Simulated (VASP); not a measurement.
Runs of VASP 6.6.1 on MgF2. The structure is that of space group Fm-3m (No. 225), or close to it. The cells are those of the table. 

```csv
level,cell,k mesh,smearing,grid for exact exchange (PRECFOCK),share of exact exchange,screening parameter,gap on the mesh (eV),pressure (GPa)
PBE,"a = 3.387 Å, angles 60.0°, 3 atoms",10 × 10 × 10,fermi-dirac 0.02 eV,-,-,-,7.05,(a)
r2SCAN,"a = 3.481, b = 3.445, c = 3.445 Å, angles 60.7, 59.7, 59.7°, 3 atoms",10 × 10 × 10,gaussian 0.01 eV,-,-,-,7.32,(b)
HSE06,"a = 3.481, b = 3.445, c = 3.445 Å, angles 60.7, 59.7, 59.7°, 3 atoms",6 × 6 × 6,gaussian 0.01 eV,Normal,0.25,0.2079 1/Å,8.67,3.0
PBE,"a = 3.481, b = 3.445, c = 3.445 Å, angles 60.7, 59.7, 59.7°, 3 atoms",10 × 10 × 10,fermi-dirac 0.02 eV,-,-,-,6.48,(c)
```

Alike in all rows: task single point; potentials or basis VASP PAW PBE potentials, release 64 (Mg, F); no spin polarisation; cutoff (eV) 520.

Fill in the values left out.

(a) 16.6; (b) 1.2; (c) 7.1.

Caveats: the cell stands under pressure (at least some runs); the PAW data sets were made with another functional, which shifts forces and pressure a little (at least some runs).

A k mesh can miss the band edges.

Wall times with 3 atoms in the input: PBE single point (2 runs), 25 to 60 s each; r2SCAN single point, 4.3 min; HSE06 single point, 65 min. They ran on one MPI rank of Intel Xeon Platinum 8259CL (Skylake/Cascade Lake). Launch command: `mpirun -np 1 vasp_std > vasp.out`. Each time covers all that its run computed. The hosts were shared, so the times are rough.
